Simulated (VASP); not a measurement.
A run of VASP 6.6.1 is set up as follows.

File INCAR:

```
SYSTEM = HfV2N3
ALGO     = Normal         ! electronic algorithm
EDIFF    = 1E-6           ! SCF threshold, eV
ENCUT    = 520            ! plane-wave cutoff, eV
GGA      = PE             ! functional
ISIF     = 2              ! what is computed and relaxed
ISMEAR   = 0              ! smearing method
ISPIN    = 2              ! spin polarisation
LASPH    = .True.         ! aspherical terms in the spheres
LCHARG   = .False.        ! write CHGCAR
LMAXMIX  = 4              ! l up to which the mixer works
LORBIT   = 11             ! projections on sites
LREAL    = .False.        ! projectors in reciprocal space
LWAVE    = .False.        ! write WAVECAR
MAGMOM   = 0 2 -2 0 0 0   ! initial moments
NBANDS   = 38             ! bands
NELM     = 150            ! most SCF steps
PREC     = Accurate       ! precision mode
SIGMA    = 0.1            ! smearing width, eV
```

The input KPOINTS:

```
k-points
0
Gamma
  4 4 4
  0 0 0
```

POSCAR

```
HfV2N3
1.0
    3.9813143000      0.0000000000      0.0000000000
    0.0000000000      3.9813143000      0.0000000000
    0.0000000000      0.0000000000      4.8907780300
Hf V N
1 2 3
Direct
    0.0000000000      0.0000000000      0.8034490700
    0.5000000000      0.0000000000      0.5391989900
    0.0000000000      0.5000000000      0.5391989900
    0.5000000000      0.0000000000      0.2198592100
    0.0000000000      0.5000000000      0.2198592100
    0.5000000000      0.5000000000      0.0768720000
```

Potentials or basis: VASP PAW PBE potentials, release 64 (Hf_pv, V_sv, N).

The run is started by

```console
$ cat potpaw_PBE.64/Hf_pv/POTCAR potpaw_PBE.64/V_sv/POTCAR potpaw_PBE.64/N/POTCAR > POTCAR
$ mpirun -np 1 vasp_std > vasp.out
```

(1) Predict the largest force.

(2) What does it give for the net moment?

(3) What does it give for the pressure?

## Answers

(1) 10.332 eV/Å.

(2) 0.00 μB per cell.

(3) 25.9 GPa.

Caveat: the k points lie up to 0.39 Å⁻¹ apart; the moments typed at the start vanished in this run; forces of over 1 eV/Å act on the atoms, so gaps and moduli don't describe the material at rest.

Run time: the PBE single point behind this (6 atoms in its input) took 1.9 min of wall time on one MPI rank of Intel Xeon Platinum 8375C (Ice Lake). The host was shared, so the time is rough.
